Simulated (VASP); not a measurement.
# SrVO3 (Pm-3m) in VASP: notebook

SrVO3 is run at these levels: PBE; tasks: single point.

Everything below comes from runs of VASP 6.6.1. Logs are shortened: lines on timing, memory, paths and dates and some standing lists are left out, and cuts for length are marked.

### Step 1. The cell of the first run

It takes space group Pm-3m (No. 221, cubic). Conventional cell: a = 3.806 Å, b = 3.806 Å, c = 3.806 Å, α = 90.00°, β = 90.00°, γ = 90.00°. Within 3.5 Å of Sr (site symmetry m-3m) lie 12 O at 2.69 Å and 8 V at 3.30 Å. V (site symmetry m-3m) has 6 O at 1.90 Å within 2.5 Å. Within 2.5 Å of O (site symmetry 4/mmm) lie 2 V at 1.90 Å.

### Step 2. Single point, PBE (11.02 Å³/atom)

File INCAR:

```
SYSTEM = SrVO3
ALGO = Normal ; EDIFF = 1E-6
ENCUT = 1340 ; GGA = PE
GGA_COMPAT = .FALSE. ; ISIF = 2
ISMEAR = 0 ; LASPH = .TRUE.
LCHARG = .TRUE. ; LELF = .TRUE.
LREAL = .FALSE. ; LVHAR = .TRUE.
LWAVE = .FALSE. ; NBANDS = 28
NELM = 120 ; PREC = Accurate
SIGMA = 0.05
```

File KPOINTS:

```
k-points
0
G
  8 8 8
  0 0 0
```

File POSCAR:

```
SrVO3
1.0
    3.8057070745      0.0000000000      0.0000000000
    0.0000000000      3.8057070745      0.0000000000
    0.0000000000      0.0000000000      3.8057070745
Sr V O
1 1 3
Direct
    0.5000000000      0.5000000000      0.5000000000
    0.0000000000      0.0000000000      0.0000000000
    0.5000000000      0.0000000000      0.0000000000
    0.0000000000      0.5000000000      0.0000000000
    0.0000000000      0.0000000000      0.5000000000
```

Potentials or basis: VASP PAW PBE potentials, release 64 (Sr_sv, V_sv, O_h).

Command:

```sh
$ cat potpaw_PBE.64/Sr_sv/POTCAR potpaw_PBE.64/V_sv/POTCAR potpaw_PBE.64/O_h/POTCAR > POTCAR
$ mpirun -np 1 vasp_std > vasp.out
```

OUTCAR:

```text
SYSTEM = SrVO3
   EDIFF = 1E-6
   ENCUT = 1340
   GGA = PE
   ISIF = 2
   ISMEAR = 0
   LASPH = .TRUE.
   LREAL = .FALSE.
   NELM = 120
   PREC = Accurate

 ion  position               nearest neighbor table
   1  0.500  0.500  0.500-   3 2.69   4 2.69   5 2.69   3 2.69   4 2.69   3 2.69   5 2.69   3 2.69
                             4 2.69   5 2.69   4 2.69   5 2.69   2 3.30   2 3.30   2 3.30   2 3.30
   2  0.000  0.000  0.000-   3 1.90   4 1.90   5 1.90   5 1.90   4 1.90   3 1.90   1 3.30   1 3.30
                             1 3.30   1 3.30   1 3.30   1 3.30   1 3.30   1 3.30
   3  0.500  0.000  0.000-   2 1.90   2 1.90   1 2.69   1 2.69   1 2.69   1 2.69
   4  0.000  0.500  0.000-   2 1.90   2 1.90   1 2.69   1 2.69   1 2.69   1 2.69
   5  0.000  0.000  0.500-   2 1.90   2 1.90   1 2.69   1 2.69   1 2.69   1 2.69

  LATTYP: Found a simple cubic cell.
 ALAT       =     3.8057070745

  Lattice vectors:

 A1 = (   3.8057070745,   0.0000000000,   0.0000000000)
 A2 = (   0.0000000000,   3.8057070745,   0.0000000000)
 A3 = (   0.0000000000,   0.0000000000,   3.8057070745)

Analysis of symmetry for initial positions (statically):
=====================================================================
 Subroutine PRICEL returns:
 Original cell was already a primitive cell.

 Routine SETGRP: Setting up the symmetry group for a
 simple cubic supercell.

 Subroutine GETGRP returns: Found 48 space group operations
 (whereof 48 operations were pure point group operations)
 out of a pool of 48 trial point group operations.

The static configuration has the point symmetry O_h .

Analysis of symmetry for dynamics (positions and initial velocities):
=====================================================================
 Subroutine PRICEL returns:
 Original cell was already a primitive cell.

 Routine SETGRP: Setting up the symmetry group for a
 simple cubic supercell.

 Subroutine GETGRP returns: Found 48 space group operations
 (whereof 48 operations were pure point group operations)
 out of a pool of 48 trial point group operations.

The dynamic configuration has the point symmetry O_h .

 Subroutine INISYM returns: Found 48 space group operations
 (whereof 48 operations are pure point group operations),
 and found     1 'primitive' translations

----------------------------------------------------------------------------------------

                                     Primitive cell

  volume of cell :      55.1196

  direct lattice vectors                    reciprocal lattice vectors
     3.805707074  0.000000000  0.000000000     0.262763261  0.000000000  0.000000000
     0.000000000  3.805707074  0.000000000     0.000000000  0.262763261  0.000000000
     0.000000000  0.000000000  3.805707074     0.000000000  0.000000000  0.262763261

  length of vectors
     3.805707074  3.805707074  3.805707074     0.262763261  0.262763261  0.262763261

  position of ions in fractional coordinates (direct lattice)
     0.500000000  0.500000000  0.500000000
     0.000000000  0.000000000  0.000000000
     0.500000000  0.000000000  0.000000000
     0.000000000  0.500000000  0.000000000
     0.000000000  0.000000000  0.500000000

  ion indices of the primitive-cell ions
   primitive index   ion index
                 1           1
                 2           2
                 3           3
                 4           4
                 5           5

----------------------------------------------------------------------------------------

 KPOINTS: k-points

Automatic generation of k-mesh.
 Grid dimensions read from file:
 generate k-points for:    8    8    8

 Generating k-lattice:

  Cartesian coordinates                     Fractional coordinates (reciprocal lattice)
     0.032845408  0.000000000  0.000000000     0.125000000  0.000000000  0.000000000
     0.000000000  0.032845408  0.000000000     0.000000000  0.125000000  0.000000000
     0.000000000  0.000000000  0.032845408     0.000000000  0.000000000  0.125000000

  Length of vectors
     0.032845408  0.032845408  0.032845408

  Shift w.r.t. Gamma in fractional coordinates (k-lattice)
     0.000000000  0.000000000  0.000000000

 Subroutine IBZKPT returns following result:
 ===========================================

 Found     35 irreducible k-points:

 Following reciprocal coordinates:
            Coordinates               Weight
  0.000000  0.000000  0.000000      1.000000
  0.125000  0.000000  0.000000      6.000000
  0.250000  0.000000  0.000000      6.000000
  0.375000  0.000000  0.000000      6.000000
  0.500000  0.000000  0.000000      3.000000
  0.125000  0.125000  0.000000     12.000000
[... 16 lines left out ...]
  0.375000  0.375000  0.125000     24.000000
  0.500000  0.375000  0.125000     24.000000
 [... further k-points ...]
   k-points           NKPTS =     35   k-points in BZ     NKDIM =     35   number of bands    NBANDS=     28
   number of dos      NEDOS =    301   number of ions     NIONS =      5
   total plane-waves  NPLWV = 110592
   dimension x,y,z NGX =    48 NGY =   48 NGZ =   48
   dimension x,y,z NGXF=    96 NGYF=   96 NGZF=   96
   ions per type =               1   1   3
   NGX,Y,Z   is equivalent  to a cutoff of  20.97, 20.97, 20.97 a.u.
   NGXF,Y,Z  is equivalent  to a cutoff of  41.94, 41.94, 41.94 a.u.
 SYSTEM =  SrVO3
   PREC   = accura    normal or accurate (medium, high low for compatibility)
   ISTART =      0    job   : 0-new  1-cont  2-samecut
   ICHARG =      2    charge: 1-file 2-atom 10-const
   ISPIN  =      1    spin polarized calculation?
   LNONCOLLINEAR =      F non collinear calculations
   LSORBIT =      F    spin-orbit coupling
   LASPH  =      T    aspherical Exc in radial PAW
   ENCUT  = 1340.0 eV  98.49 Ry    9.92 a.u.  11.36 11.36 11.36*2*pi/ulx,y,z
   NELM   =    120;   NELMIN=  2; NELMDL= -5     # of ELM steps
   EDIFF  = 0.1E-05   stopping-criterion for ELM
   LREAL  =      F    real-space projection
[... 7 lines left out ...]
   TEBEG  =    0.0;   TEEND  =   0.0 temperature during run
   PSTRESS=    0.0 pullay stress
   NELECT =      41.0000    total number of electrons
   NUPDOWN=      -1.0000    fix difference up-down
   EMIN   =  10.00;   EMAX   =-10.00  energy-range for DOS
   EFERMI =   0.00;   METHOD = LEGACY
   ISMEAR =     0;   SIGMA  =   0.05  broadening in eV -4-tet -1-fermi 0-gaus
   EFERMI_NEDOS =   21; number of points for ismear=-14 and -15
   IALGO  =     38    algorithm
   IMIX   =      4    mixing-type and parameters
     AMIX     =   0.40;   BMIX     =  1.00
     AMIX_MAG =   1.60;   BMIX_MAG =  1.00
  volume/ion in A,a.u.               =      11.02        74.39
  Fermi-wavevector in a.u.,A,eV,Ry     =   1.483317  2.803063 29.935954  2.200231
  Thomas-Fermi vector in A             =   2.596994
   LORBIT       =      0    0 simple, 1 ext, 2 COOP (PROOUT), +10 PAW based schemes
   GGA     = PE    functional components
   LHFCALC =     F    Hartree Fock is set to
   AEXX    =    0.0000 exact exchange contribution
   IVDW    =     0    specifies the selected vdW correction
   LEPSILON=     F    determine dielectric tensor
   LRPA    =     F    only Hartree local field effects (RPA)
 non-spin polarized calculation
 Gauss-broadening in eV      SIGMA  =   0.05
  energy-cutoff  :     1340.00
  volume of cell :       55.12
 maximum number of plane-waves:      6187
 NGX is ok and might be reduce to    48

 number of electron      40.9999999 magnetization

 Free energy of the ion-electron system (eV)
  ---------------------------------------------------
  ext. energy  EPLUGINS =         0.00000000
  ---------------------------------------------------
  free energy    TOTEN  =       -39.23272805 eV

  energy without entropy =      -39.22777714  energy(sigma->0) =      -39.23025260

 E-fermi :   7.2001     XC(G=0): -11.7308

 val. band max:        7.1400774693   @ k =   0.2500   0.2500   0.0000
 cond. band min:       7.2059086398   @ k =   0.2500   0.0000   0.0000
 fundamental gap:      0.0658311705
 Fermi energy:         7.2000778219

 k-point     1 :       0.0000    0.0000    0.0000
  band No.  band energies     occupation
      1     -58.8092      2.00000
      2     -32.6610      2.00000
      3     -32.6610      2.00000
      4     -32.6610      2.00000
      5     -27.5201      2.00000
      6     -12.9238      2.00000
[... 20 lines left out ...]
     27      10.5561      0.00000
     28      11.9805      0.00000

 k-point     2 :       0.1250    0.0000    0.0000
  band No.  band energies     occupation
      1     -58.8091      2.00000
      2     -32.6670      2.00000
      3     -32.6607      2.00000
      4     -32.6607      2.00000
      5     -27.5146      2.00000
      6     -12.9282      2.00000
[... 20 lines left out ...]
     27      10.8566      0.00000
     28      12.3577      0.00000

 k-point     3 :       0.2500    0.0000    0.0000
  band No.  band energies     occupation
      1     -58.8088      2.00000
      2     -32.6815      2.00000
      3     -32.6600      2.00000
      4     -32.6600      2.00000
      5     -27.5013      2.00000
      6     -12.9833      2.00000
[... 20 lines left out ...]
     27      11.5807      0.00000
     28      13.3696      0.00000

 k-point     4 :       0.3750    0.0000    0.0000
  band No.  band energies     occupation
      1     -58.8085      2.00000
      2     -32.6960      2.00000
      3     -32.6593      2.00000
      4     -32.6593      2.00000
      5     -27.4880      2.00000
      6     -13.0830      2.00000
[... 20 lines left out ...]
     27      12.4563      0.00000
     28      13.3999      0.00000

 k-point     5 :       0.5000    0.0000    0.0000
  band No.  band energies     occupation
      1     -58.8084      2.00000
      2     -32.7019      2.00000
      3     -32.6590      2.00000
      4     -32.6590      2.00000
      5     -27.4824      2.00000
      6     -13.1316      2.00000
[... 20 lines left out ...]
     27      12.8673      0.00000
     28      13.3618      0.00000

 k-point     6 :       0.1250    0.1250    0.0000
  band No.  band energies     occupation
      1     -58.8090      2.00000
      2     -32.6669      2.00000
      3     -32.6665      2.00000
      4     -32.6604      2.00000
      5     -27.5094      2.00000
      6     -12.9161      2.00000
[... 463 lines left out ...]
      5     -27.4702      2.00000
      6     -12.7025      2.00000
[... 20 lines left out ...]
     27      13.3314      0.00000
     28      13.7671      0.00000

 k-point    22 :       0.5000    0.2500    0.1250
  band No.  band energies     occupation
      1     -58.8078      2.00000
      2     -32.6999      2.00000
      3     -32.6786      2.00000
      4     -32.6639      2.00000
      5     -27.4657      2.00000
      6     -12.6967      2.00000
[... 20 lines left out ...]
     27      13.5625      0.00000
     28      13.8812      0.00000

 k-point    23 :       0.3750    0.3750    0.1250
  band No.  band energies     occupation
      1     -58.8077      2.00000
      2     -32.6931      2.00000
      3     -32.6928      2.00000
      4     -32.6635      2.00000
      5     -27.4605      2.00000
      6     -12.4570      2.00000
[... 20 lines left out ...]
     27      13.6521      0.00000
     28      14.0729      0.00000

 k-point    24 :       0.5000    0.3750    0.1250
  band No.  band energies     occupation
      1     -58.8075      2.00000
      2     -32.6987      2.00000
      3     -32.6925      2.00000
      4     -32.6632      2.00000
      5     -27.4564      2.00000
      6     -12.3510      2.00000
[... 20 lines left out ...]
     27      13.6134      0.00000
     28      14.2124      0.00000

 [... further k-points ...]

------------------------ aborting loop because EDIFF is reached ----------------------------------------

  FORCE on cell =-STRESS in cart. coord.  units (eV):
  Direction    XX          YY          ZZ          XY          YZ          ZX
  --------------------------------------------------------------------------------------
  -------------------------------------------------------------------------------------
  Total        3.0356896      3.0356896      3.0356896     -0.0000000     -0.0000000      0.0000000
  in kB       88.2392638     88.2392638     88.2392638     -0.0000000     -0.0000000      0.0000000
  external PRESSURE =      88.2392638 kB  Pullay stress =       0.0000000 kB

 VOLUME and BASIS-vectors are now :
 -----------------------------------------------------------------------------
  energy-cutoff  :     1340.00
  volume of cell :       55.12
      direct lattice vectors                 reciprocal lattice vectors
     3.805707074  0.000000000  0.000000000     0.262763261  0.000000000  0.000000000
     0.000000000  3.805707074  0.000000000     0.000000000  0.262763261  0.000000000
     0.000000000  0.000000000  3.805707074     0.000000000  0.000000000  0.262763261

 POSITION                                       TOTAL-FORCE (eV/Angst)
 -----------------------------------------------------------------------------------
      1.90285      1.90285      1.90285         0.000000      0.000000      0.000000
      0.00000      0.00000      0.00000         0.000000      0.000000      0.000000
      1.90285      0.00000      0.00000         0.000000      0.000000      0.000000
      0.00000      1.90285      0.00000         0.000000      0.000000      0.000000
      0.00000      0.00000      1.90285         0.000000      0.000000      0.000000
 -----------------------------------------------------------------------------------
    total drift:                                0.000000     -0.000000      0.000000

  FREE ENERGIE OF THE ION-ELECTRON SYSTEM (eV)
  ---------------------------------------------------
  free  energy   TOTEN  =       -39.2327280532 eV

  energy  without entropy=      -39.2277771426  energy(sigma->0) =      -39.23025260
```

Run time: 2.9 min. Hardware: 1 thread of Intel Xeon Platinum 8259CL at 2.50GHz (Skylake/Cascade Lake), shared host; peak memory 0.48 GiB.

What came out:

* Free energy: -39.2327 eV
* Pressure: 8.8 GPa
* Band gap on the k mesh: zero (an odd number of electrons rules out a gap without spin polarisation)

Levels at points of the mesh, in eV from the Fermi level:
```
           k point  band 17  band 18  band 19  band 20  band 21  band 22  band 23  band 24
(0.00, 0.00, 0.00)    -3.55    -2.64    -2.64    -2.64    -1.16    -1.16    -1.16     1.21
(0.50, 0.00, 0.00)    -4.88    -4.45    -3.11    -3.11    -1.02     0.86     0.86     1.24
(0.50, 0.50, 0.00)    -4.35    -3.90    -3.90    -2.38     0.83     0.83     1.21     2.30
(0.50, 0.50, 0.50)    -6.23    -2.27    -2.27    -2.27     1.45     1.45     1.45     5.10
```

Caveat: the cell stands under pressure; an odd number of electrons without spin polarisation forces a metal; a magnetic or distorted state may lie lower; the run has no spin polarisation; semilocal functionals often make such compounds metallic where correlation or magnetic order opens a gap, which also shifts bond lengths.

(Continued in part 2 of 2.)

The gap in the log of VASP goes by the Fermi energy; the results here count the filled bands.